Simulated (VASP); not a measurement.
A run of VASP 6.6.1 is set up as follows.

INCAR

```
  ALGO = Normal
  DIPOL = 0.5 0.5 0.312
  EDIFF = 1E-6
  ENCUT = 410
  GGA = PE
  GGA_COMPAT = F
  IDIPOL = 3
  ISIF = 2
  ISMEAR = -1
  LASPH = T
  LCHARG = T
  LDIPOL = T
  LELF = T
  LREAL = F
  LVACPOTAV = T
  LVHAR = T
  LWAVE = F
  NBANDS = 23
  NELM = 120
  NELMDL = -8
  PREC = Accurate
  SIGMA = 0.02
```

KPOINTS

```
k-points
0
Gamma
  12 12 1
```

File POSCAR:

```
SnGeH2
1.0
    4.3404104443      0.0000000000      0.0000000000
   -2.1702052222      3.7401111791      0.0000000000
    0.0000000000      0.0000000000     31.8662666640
Ge Sn H
1 1 2
Direct
    0.3330181655      0.6660363311      0.3261035842
    0.6668794900      0.3337589799      0.3015020762
    0.3330403939      0.6660807877      0.3743088278
    0.6670619506      0.3341239013      0.2475101908
```

Potentials or basis: VASP PAW PBE potentials, release 64 (Ge_d, Sn_d, H).

Launch:

```bash
$ cat potpaw_PBE.64/Ge_d/POTCAR potpaw_PBE.64/Sn_d/POTCAR potpaw_PBE.64/H/POTCAR > POTCAR
$ mpirun -np 1 vasp_std > vasp.out
```

(1) What does it give for the largest force?

(2) Predict the band gap on the k mesh.

(3) Estimate the ionisation potential of the upper face.

## Answers

(1) 0.230 eV/Å.

(2) 0.79 eV.

(3) 4.77 eV.

Caveat: the cell differs from its parent crystal (uniaxial y strain -0.5%); spin-orbit coupling is left out, which moves the levels of the heavy elements.

Run time: the PBE single point behind this (4 atoms in its input) took 10 min of wall time on one MPI rank of virtual AMD Turin. The host was shared, so the time is rough.
